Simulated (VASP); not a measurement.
# Y3AlN4 (I4/mmm) in VASP: relaxation of cell and atoms with PBE

Aim: the relaxation of cell and atoms of Y3AlN4 with PBE.

All numbers are computed with VASP 6.6.1; they aren't measurements. Logs are shortened: lines on timing, memory, paths and dates and some standing lists are left out, and cuts for length are marked.

**1. The cell of the first run**

The structure is tetragonal, space group I4/mmm (No. 139). The conventional cell has a = 4.818 Å, b = 4.818 Å, c = 9.300 Å, α = 90.00°, β = 90.00°, γ = 90.00°. Y (site symmetry 4/mmm) has 6 N at 2.41 to 2.52 Å within 3.2 Å. Y (site symmetry -4m2) has 6 N at 2.33 to 2.42 Å within 3.1 Å. Within 2.8 Å of Al (site symmetry 4/mmm) lie 6 N at 2.13 to 2.41 Å. Within 2.8 Å of N (site symmetry 4mm) lie 1 Al at 2.13 Å and 5 Y at 2.42 to 2.52 Å. N (site symmetry mmm) has 4 Y at 2.33 to 2.41 Å and 2 Al at 2.41 Å and 12 N at 3.22 to 3.49 Å within 3.5 Å.

**2. Relaxation of cell and atoms, PBE**

Input file INCAR:

```
SYSTEM = Y3AlN4
ALGO = Normal ; EDIFF = 1E-6
EDIFFG = -0.01 ; ENCUT = 600
GGA = PE ; IBRION = 2
ISIF = 3 ; ISMEAR = 0
KPAR = 2 ; LASPH = .TRUE.
LCHARG = .FALSE. ; LREAL = .FALSE.
LWAVE = .FALSE. ; NELM = 60
NSW = 100 ; PREC = Accurate
SIGMA = 0.02
```

Input file KPOINTS:

```
k-points
0
G
  10 10 10
  0 0 0
```

Input file POSCAR:

```
Y3AlN4
1.0
   -2.4089870771      2.4089870771      4.6502237997
    2.4089870771     -2.4089870771      4.6502237997
    2.4089870771      2.4089870771     -4.6502237997
Y Al N
3 1 4
Direct
    0.0000000000      0.0000000000      0.0000000000
    0.7500000000      0.2500000000      0.5000000000
    0.2500000000      0.7500000000      0.5000000000
    0.5000000000      0.5000000000      0.0000000000
    0.7289252823      0.7289252823      0.0000000000
    0.2710747177      0.2710747177      0.0000000000
    0.5000000000      0.0000000000      0.5000000000
    0.0000000000      0.5000000000      0.5000000000
```

Potentials or basis: VASP PAW PBE potentials, release 64 (Y_sv, Al, N).

On the command line:

```console
> cat potpaw_PBE.64/Y_sv/POTCAR potpaw_PBE.64/Al/POTCAR potpaw_PBE.64/N/POTCAR > POTCAR
> mpirun -np 2 vasp_std > vasp.out
```

OUTCAR:

```text
SYSTEM = Y3AlN4
   EDIFF = 1E-6
   EDIFFG = -0.01
   ENCUT = 600
   GGA = PE
   IBRION = 2
   ISIF = 3
   ISMEAR = 0
   LASPH = .TRUE.
   LREAL = .FALSE.
   NELM = 60
   NSW = 100
   PREC = Accurate

 ion  position               nearest neighbor table
   1  0.000  0.000  0.000-   7 2.41   8 2.41   8 2.41   7 2.41   5 2.52   6 2.52   2 3.35   3 3.35
                             2 3.35   3 3.35   2 3.35   2 3.35   3 3.35   3 3.35   4 3.41   4 3.41
   2  0.750  0.250  0.500-   7 2.33   8 2.33   6 2.42   5 2.42   6 2.42   5 2.42   1 3.35   1 3.35
                             1 3.35   4 3.35   4 3.35   4 3.35   4 3.35   1 3.35   3 3.41   3 3.41
   3  0.250  0.750  0.500-   7 2.33   8 2.33   6 2.42   5 2.42   6 2.42   5 2.42   1 3.35   1 3.35
                             1 3.35   4 3.35   4 3.35   1 3.35   4 3.35   4 3.35   2 3.41   2 3.41
   4  0.500  0.500  0.000-   5 2.13   6 2.13   7 2.41   8 2.41   7 2.41   8 2.41   2 3.35   3 3.35
                             2 3.35   3 3.35   3 3.35   3 3.35   2 3.35   2 3.35   1 3.41   1 3.41
   5  0.729  0.729  0.000-   4 2.13   2 2.42   3 2.42   2 2.42   3 2.42   1 2.52
   6  0.271  0.271  0.000-   4 2.13   3 2.42   2 2.42   3 2.42   2 2.42   1 2.52
   7  0.500  0.000  0.500-   2 2.33   3 2.33   1 2.41   4 2.41   4 2.41   1 2.41
   8  0.000  0.500  0.500-   2 2.33   3 2.33   1 2.41   4 2.41   1 2.41   4 2.41

  LATTYP: Found a body centered tetragonal cell.
 ALAT       =     4.8179741542
 C/A-ratio  =     1.9303647761

  Lattice vectors:

 A1 = (  -2.4089870771,   2.4089870771,   4.6502237997)
 A2 = (   2.4089870771,  -2.4089870771,   4.6502237997)
 A3 = (   2.4089870771,   2.4089870771,  -4.6502237997)

Analysis of symmetry for initial positions (statically):
=====================================================================
 Subroutine PRICEL returns:
 Original cell was already a primitive cell.

 Routine SETGRP: Setting up the symmetry group for a
 body centered tetragonal supercell.

 Subroutine GETGRP returns: Found 16 space group operations
 (whereof 16 operations were pure point group operations)
 out of a pool of 16 trial point group operations.

The static configuration has the point symmetry D_4h.

Analysis of symmetry for dynamics (positions and initial velocities):
=====================================================================
 Subroutine PRICEL returns:
 Original cell was already a primitive cell.

 Routine SETGRP: Setting up the symmetry group for a
 body centered tetragonal supercell.

 Subroutine GETGRP returns: Found 16 space group operations
 (whereof 16 operations were pure point group operations)
 out of a pool of 16 trial point group operations.

The dynamic configuration has the point symmetry D_4h.

 Subroutine INISYM returns: Found 16 space group operations
 (whereof 16 operations are pure point group operations),
 and found     1 'primitive' translations

----------------------------------------------------------------------------------------

                                     Primitive cell

  volume of cell :     107.9451

  direct lattice vectors                    reciprocal lattice vectors
    -2.408987077  2.408987077  4.650223800     0.000000000  0.207556115  0.107521707
     2.408987077 -2.408987077  4.650223800     0.207556115  0.000000000  0.107521707
     2.408987077  2.408987077 -4.650223800     0.207556115  0.207556115  0.000000000

  length of vectors
     5.764635189  5.764635189  5.764635189     0.233752986  0.233752986  0.293528673

  position of ions in fractional coordinates (direct lattice)
     0.000000000  0.000000000  0.000000000
     0.750000000  0.250000000  0.500000000
     0.250000000  0.750000000  0.500000000
     0.500000000  0.500000000  0.000000000
     0.728925282  0.728925282  0.000000000
     0.271074718  0.271074718  0.000000000
     0.500000000  0.000000000  0.500000000
     0.000000000  0.500000000  0.500000000

  ion indices of the primitive-cell ions
   primitive index   ion index
                 1           1
                 2           2
                 3           3
                 4           4
                 5           5
                 6           6
                 7           7
                 8           8

----------------------------------------------------------------------------------------

 KPOINTS: k-points

Automatic generation of k-mesh.
 Grid dimensions read from file:
 generate k-points for:   10   10   10

 Generating k-lattice:

  Cartesian coordinates                     Fractional coordinates (reciprocal lattice)
     0.000000000  0.020755612  0.010752171     0.100000000  0.000000000  0.000000000
     0.020755612  0.000000000  0.010752171     0.000000000  0.100000000  0.000000000
     0.020755612  0.020755612  0.000000000     0.000000000  0.000000000  0.100000000

  Length of vectors
     0.023375299  0.023375299  0.029352867

  Shift w.r.t. Gamma in fractional coordinates (k-lattice)
     0.000000000  0.000000000  0.000000000

 Subroutine IBZKPT returns following result:
 ===========================================

 Found    102 irreducible k-points:

 Following reciprocal coordinates:
            Coordinates               Weight
  0.000000  0.000000  0.000000      1.000000
  0.100000 -0.000000  0.000000      8.000000
  0.200000 -0.000000  0.000000      8.000000
  0.300000 -0.000000  0.000000      8.000000
  0.400000  0.000000  0.000000      8.000000
  0.500000  0.000000  0.000000      4.000000
[... 16 lines left out ...]
  0.300000  0.300000  0.000000      8.000000
  0.400000  0.300000  0.000000     16.000000
 [... further k-points ...]
   k-points           NKPTS =    102   k-points in BZ     NKDIM =    102   number of bands    NBANDS=     33
   number of dos      NEDOS =    301   number of ions     NIONS =      8
   total plane-waves  NPLWV = 110592
   dimension x,y,z NGX =    48 NGY =   48 NGZ =   48
   dimension x,y,z NGXF=    96 NGYF=   96 NGZF=   96
   ions per type =               3   1   4
   NGX,Y,Z   is equivalent  to a cutoff of  13.84, 13.84, 13.84 a.u.
   NGXF,Y,Z  is equivalent  to a cutoff of  27.69, 27.69, 27.69 a.u.
 SYSTEM =  Y3AlN4
   PREC   = accura    normal or accurate (medium, high low for compatibility)
   ISTART =      0    job   : 0-new  1-cont  2-samecut
   ICHARG =      2    charge: 1-file 2-atom 10-const
   ISPIN  =      1    spin polarized calculation?
   LNONCOLLINEAR =      F non collinear calculations
   LSORBIT =      F    spin-orbit coupling
   LASPH  =      T    aspherical Exc in radial PAW
   ENCUT  =  600.0 eV  44.10 Ry    6.64 a.u.  11.51 11.51 11.51*2*pi/ulx,y,z
   NELM   =     60;   NELMIN=  2; NELMDL= -5     # of ELM steps
   EDIFF  = 0.1E-05   stopping-criterion for ELM
   LREAL  =      F    real-space projection
   EDIFFG = -.1E-01   stopping-criterion for IOM
   NSW    =    100    number of steps for IOM
   IBRION =      2    ionic relax: 0-MD 1-quasi-New 2-CG
   NFREE  =      1    steps in history (QN), initial steepest desc. (CG)
   ISIF   =      3    stress and relaxation
   ISYM   =      2    0-nonsym 1-usesym 2-fastsym
   POTIM  = 0.5000    time-step for ionic-motion
   TEBEG  =    0.0;   TEEND  =   0.0 temperature during run
   PSTRESS=    0.0 pullay stress
   NELECT =      56.0000    total number of electrons
   NUPDOWN=      -1.0000    fix difference up-down
   EMIN   =  10.00;   EMAX   =-10.00  energy-range for DOS
   EFERMI =   0.00;   METHOD = LEGACY
   ISMEAR =     0;   SIGMA  =   0.02  broadening in eV -4-tet -1-fermi 0-gaus
   EFERMI_NEDOS =   21; number of points for ismear=-14 and -15
   IALGO  =     38    algorithm
   IMIX   =      4    mixing-type and parameters
     AMIX     =   0.40;   BMIX     =  1.00
     AMIX_MAG =   1.60;   BMIX_MAG =  1.00
  volume/ion in A,a.u.               =      13.49        91.06
  Fermi-wavevector in a.u.,A,eV,Ry     =   1.315437  2.485815 23.543159  1.730373
  Thomas-Fermi vector in A             =   2.445619
   LORBIT       =      0    0 simple, 1 ext, 2 COOP (PROOUT), +10 PAW based schemes
   GGA     = PE    functional components
   LHFCALC =     F    Hartree Fock is set to
   AEXX    =    0.0000 exact exchange contribution
   IVDW    =     0    specifies the selected vdW correction
   LEPSILON=     F    determine dielectric tensor
   LRPA    =     F    only Hartree local field effects (RPA)
 conjugate gradient relaxation of ions
 non-spin polarized calculation
 Gauss-broadening in eV      SIGMA  =   0.02
  energy-cutoff  :      600.00
  volume of cell :      107.95
 maximum number of plane-waves:      3647
 NGX is ok and might be reduce to    48

--------------------------------------- Ionic step        1  -------------------------------------------

 number of electron      55.9999998 magnetization

 Free energy of the ion-electron system (eV)
  ---------------------------------------------------
  ext. energy  EPLUGINS =         0.00000000
  ---------------------------------------------------
  free energy    TOTEN  =       -67.28143221 eV

  energy without entropy =      -67.28143221  energy(sigma->0) =      -67.28143221

------------------------ aborting loop because EDIFF is reached ----------------------------------------

  FORCE on cell =-STRESS in cart. coord.  units (eV):
  Direction    XX          YY          ZZ          XY          YZ          ZX
  --------------------------------------------------------------------------------------
  -------------------------------------------------------------------------------------
  Total       -0.1741063     -0.1741063     -0.0742183      0.0000000     -0.0000000      0.0000000
  in kB       -2.5841770     -2.5841770     -1.1015868      0.0000000     -0.0000000      0.0000000
  external PRESSURE =      -2.0899803 kB  Pullay stress =       0.0000000 kB
[... 69 lines left out ...]
  energy  without entropy=      -67.2814945348  energy(sigma->0) =      -67.28149453

--------------------------------------- Ionic step        3  -------------------------------------------

 number of electron      55.9999998 magnetization

 Free energy of the ion-electron system (eV)
  ---------------------------------------------------
  ext. energy  EPLUGINS =         0.00000000
  ---------------------------------------------------
  free energy    TOTEN  =       -67.28155699 eV

  energy without entropy =      -67.28155699  energy(sigma->0) =      -67.28155699

 E-fermi :   5.0863     XC(G=0): -11.2738

 val. band max:        4.9770684120   @ k =   0.0000   0.0000   0.0000
 cond. band min:       5.4462222428   @ k =   0.0000   0.0000   0.0000
 fundamental gap:      0.4691538308
 Fermi energy:         5.0863100434

 k-point     1 :       0.0000    0.0000    0.0000
  band No.  band energies     occupation
      1     -36.1547      2.00000
      2     -35.6403      2.00000
      3     -35.5550      2.00000
      4     -16.5551      2.00000
      5     -16.2842      2.00000
      6     -16.2842      2.00000
[... 853 lines left out ...]
     32       9.6363      0.00000
     33      10.2782      0.00000

 [... further k-points ...]
[... 5 lines left out ...]
  --------------------------------------------------------------------------------------
  -------------------------------------------------------------------------------------
  Total       -0.0097286     -0.0097286      0.0652707      0.0000000      0.0000000      0.0000000
  in kB       -0.1446163     -0.1446163      0.9702517      0.0000000      0.0000000      0.0000000
  external PRESSURE =       0.2270063 kB  Pullay stress =       0.0000000 kB
[... 23 lines left out ...]
  FREE ENERGIE OF THE ION-ELECTRON SYSTEM (eV)
  ---------------------------------------------------
  free  energy   TOTEN  =       -67.2815569858 eV

  energy  without entropy=      -67.2815569858  energy(sigma->0) =      -67.28155699

 reached required accuracy - stopping structural energy minimisation
```

Run time: 5.8 min. Hardware: 2 MPI ranks of AMD EPYC 9R45 (Zen 5), shared host; peak memory 0.62 GiB.

Results:

```yaml
Free_energy: -67.2816 eV
Relaxed_volume: 13.47 Å³/atom
Relaxed_cell: a = 5.762 Å, b = 5.762 Å, c = 5.762 Å, α = 130.61°, β = 130.61°, γ = 72.43°
Space_group_after_relaxing_to_0.1_Å: I4/mmm (No. 139)
Energy_gained_by_relaxing: 0.0 meV/atom
Ionic_steps: 3
Pressure_after_relaxing: 0.0 GPa
Largest_force_after_relaxing: 0.004 eV/Å
Band_gap_on_the_k_mesh: 0.47 eV
```

Forces on the atoms (eV/Å):
```
Y    0.000  0.000  0.000
Y    0.000  0.000  0.000
Y    0.000  0.000  0.000
Al   0.000  0.000  0.000
N    0.000  0.000 -0.004
N    0.000  0.000  0.004
N    0.000  0.000  0.000
N    0.000  0.000  0.000
```

The path:
| step | energy change (eV) | largest force (eV/Å) | pressure (GPa) | volume (Å³) |
| --- | --- | --- | --- | --- |
| 1 | 0.0000 | 0.0038 | -0.21 | 107.95 |
| 2 | -0.0001 | 0.0043 | 0.19 | 107.67 |
| 3 | -0.0001 | 0.0042 | 0.02 | 107.78 |

Final structure:
```
Y Al N
1.0
    -2.40748    2.40748    4.64899
     2.40748   -2.40748    4.64899
     2.40748    2.40748   -4.64899
Y Al N
3 1 4
Direct
  0.00000 0.00000 0.00000
  0.75000 0.25000 0.50000
  0.25000 0.75000 0.50000
  0.50000 0.50000 0.00000
  0.72891 0.72891 0.00000
  0.27109 0.27109 0.00000
  0.50000 0.00000 0.50000
  0.00000 0.50000 0.50000
```

Levels at points of the mesh, in eV from the valence-band top:
```
           k point  band 24  band 25  band 26  band 27  band 28  band 29  band 30  band 31  band 32  band 33
(0.00, 0.00, 0.00)    -0.58    -0.58    -0.13    -0.13     0.00     0.47     1.94     2.93     2.93     4.17
(0.50, 0.00, 0.00)    -1.52    -1.41    -1.10    -1.05    -0.88     2.12     3.93     4.00     4.17     4.25
(0.50, 0.50, 0.00)    -2.43    -2.39    -1.70    -0.97    -0.95     4.26     4.33     4.48     4.60     4.98
(0.50, 0.50, 0.50)    -0.70    -0.70    -0.56    -0.56    -0.11     0.62     0.62     1.24     2.45     2.61
```

Caveat: semilocal functionals underestimate gaps, and a narrow one can read as zero. A k mesh can miss the band edges.
